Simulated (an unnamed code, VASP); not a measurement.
One calculation of Cu8O, two programs

Contents of POSCAR:

```
Cu8O
1.0
    5.3633350000      0.0000000000      0.0000000000
    0.0000000000      2.7576360000      3.6502600000
    0.0000000000     -2.7576360000      3.6502600000
Cu O
8 1
Direct
    0.0000000000      0.5698790000      0.1476480000
    0.0000000000      0.1476480000      0.5698790000
    0.5000000000      0.6355650000      0.1288650000
    0.5000000000      0.1288650000      0.6355650000
    0.2649510000      0.6229870000      0.6229870000
    0.7350490000      0.6229870000      0.6229870000
    0.7160910000      0.1426680000      0.1426680000
    0.2839090000      0.1426680000      0.1426680000
    0.0000000000      0.9867330000      0.9867330000
```

The input INCAR.step1:

```
SYSTEM = Cu8O
ALGO = Normal
EDIFF = 1E-4
ENCUT = 520
GGA = PE
ISMEAR = 0
ISPIN = 2
LASPH = .TRUE.
LCHARG = .FALSE.
LMAXMIX = 4
LREAL = .FALSE.
LWAVE = .TRUE.
MAGMOM = 1 1 1 1 1 1 1 1 0
NBANDS = 61
NELM = 150
PREC = Accurate
SIGMA = 0.1
```

Contents of INCAR.step2:

```
SYSTEM = Cu8O
ALGO = Normal
EDIFF = 1E-7
ENCUT = 520
ISIF = 2
ISMEAR = 0
ISPIN = 2
ISTART = 1
LASPH = .TRUE.
LCHARG = .FALSE.
LMAXMIX = 4
LMIXTAU = .TRUE.
LORBIT = 11
LREAL = .FALSE.
LWAVE = .FALSE.
MAGMOM = 1 1 1 1 1 1 1 1 0
METAGGA = R2SCAN
NBANDS = 61
NELM = 150
PREC = Accurate
SIGMA = 0.1
```

KPOINTS

```
k-points
0
G
  4 4 4
  0 0 0
```

Input for the unnamed code:

```yaml
crystal:
  lattice:
    - [5.363335, 0.0, 0.0]
    - [0.0, 2.757636, 3.65026]
    - [0.0, -2.757636, 3.65026]
  atoms:
    - { symbol: Cu, position: [0.0, 0.569879, 0.147648], spin: 1.0 }
    - { symbol: Cu, position: [0.0, 0.147648, 0.569879], spin: 1.0 }
    - { symbol: Cu, position: [0.5, 0.635565, 0.128865], spin: 1.0 }
    - { symbol: Cu, position: [0.5, 0.128865, 0.635565], spin: 1.0 }
    - { symbol: Cu, position: [0.264951, 0.622987, 0.622987], spin: 1.0 }
    - { symbol: Cu, position: [0.735049, 0.622987, 0.622987], spin: 1.0 }
    - { symbol: Cu, position: [0.716091, 0.142668, 0.142668], spin: 1.0 }
    - { symbol: Cu, position: [0.283909, 0.142668, 0.142668], spin: 1.0 }
    - { symbol: O, position: [0.0, 0.986733, 0.986733] }
basis:
  ecutwfc: 500
kpoints:
  mp_grid: { grid: [4, 4, 4] }
hamiltonian:
  xc: r2scan
scf:
  occupations: { method: gaussian, width: 0.1 }
  lower_state_search: "off"
output:
  forces: true
  stress: true
  eigenvalues: true
  populations: true
magnetization:
  spin_polarized: true
```

Alike in both runs: task single point; functional r2SCAN; k mesh 4 × 4 × 4; occupations gaussian, width 0.1 eV; collinear spin.

|  | VASP | unnamed code |
| --- | --- | --- |
| version | VASP 6.6.1 | unnamed code |
| potentials or method | VASP PAW PBE potentials, release 64 (Cu, O) | scalar-relativistic, plane waves, PAW |
| plane-wave cutoff (eV) | 520 | 500 |
| valence electrons in the cell | 94 | 158 |

VASP gave:

* gap on the k mesh at the Fermi level (eV): none
* pressure (GPa): -1.9
* traceless stress, the component that is largest in VASP (GPa): -0.76
* rms of the force components (eV/Å): 0.088
* net moment per atom (μB): 0.00

Question: Which values does the unnamed code return?

Answer: gap on the k mesh at the Fermi level (eV): none; pressure (GPa): -2.6; traceless stress, the component that is largest in VASP (GPa): -0.68; rms of the force components (eV/Å): 0.088; net moment per atom (μB): 0.00.

VASP's potentials were made for PBE, not for r2SCAN. Atom by atom the forces differ by 0.026 eV/Å (rms over components). A gap of «none» marks a metal or a gap that the smearing closes. VASP's potentials hold 94 valence electrons a cell and the unnamed code's 158, so a difference there can come from the potentials and not from the codes. The unnamed code's warnings: seeded moment not kept, stability check not made.

Cost of the runs:

- unnamed code: 48 s of wall time on 2 threads of an AMD EPYC 9R45 (Zen 5), started by `dft run input.yaml --threads 2 --pin off --max-ram 5120MiB --backend cpu --events-out ev --progress --plain --runs-dir out`.

Each time is that of a single run on a host shared with other jobs, which can slow it. A time includes anything else that the run computed. The unnamed code was a development build. These times show the scale of the cost.
